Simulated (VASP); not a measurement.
Crystal: Dy3Be2Se.

```
CELL_PARAMETERS angstrom
3.35350 0.00000 0.00000
0.00000 3.35350 0.00000
0.00000 0.00000 10.02600
ATOMIC_POSITIONS crystal
Dy 0.50000 0.50000 0.18374
Dy 0.50000 0.50000 0.50000
Dy 0.50000 0.50000 0.81625
Be 0.00000 0.00000 0.33426
Be 0.00000 0.00000 0.66574
Se 0.00000 0.00000 0.00000
```

The cell was built from a structure type or drawn by symmetry, and may not be a known phase.

| Item | Value |
| --- | --- |
| Program | VASP 6.6.1 |
| Task | relaxation of cell and atoms |
| Functional | PBE |
| Potentials or basis | VASP PAW PBE potentials, release 64 (Dy_3, Be, Se), 4f in core |
| Cutoff | 600 eV |
| k mesh | 6 × 6 × 2 |
| Occupations | gaussian, width 0.1 eV |
| Spin | no spin polarisation |

At the start: pressure 8.6 GPa; volume 18.79 Å³/atom.

Where does the relaxation end?

Over 10 steps the energy falls by 79.9 meV/atom and the volume is 20.68 Å³/atom (+10.0 %); space group P4/mmm (No. 123, to 0.1 Å) before and after.

Step by step:
```tsv
step	energy change (eV)	largest force (eV/Å)	pressure (GPa)	volume (Å³)
1	0.0000	1.0567	8.58	112.75
2	-0.3737	0.3923	-2.70	129.99
3	-0.4002	0.4789	-0.77	126.08
4	-0.4372	0.3504	-0.35	125.16
5	-0.4548	0.1881	0.31	123.94
6	-0.4633	0.1567	-0.09	124.58
7	-0.4693	0.1215	-0.76	125.69
8	-0.4746	0.0914	-0.45	125.10
9	-0.4787	0.0281	0.16	123.92
10	-0.4793	0.0174	0.08	124.08
```

Final structure:
```yaml
crystal:
  lattice:
    - [3.49177, 0.00000, 0.00000]
    - [0.00000, 3.49177, 0.00000]
    - [0.00000, 0.00000, 10.17641]
  atoms:
    - { symbol: Dy, position: [0.50000, 0.50000, 0.17785] }
    - { symbol: Dy, position: [0.50000, 0.50000, 0.50000] }
    - { symbol: Dy, position: [0.50000, 0.50000, 0.82215] }
    - { symbol: Be, position: [0.00000, 0.00000, 0.35185] }
    - { symbol: Be, position: [0.00000, 0.00000, 0.64815] }
    - { symbol: Se, position: [0.00000, 0.00000, 0.00000] }
```

Caveat: the run has no spin polarisation.

The PBE cell relaxation behind this (6 atoms in its input) needed 4 min of wall time on one MPI rank of AMD EPYC 9R45 (Zen 5). Launch command: `mpirun -np 1 vasp_std > vasp.out`. The host was shared, so the time is rough.
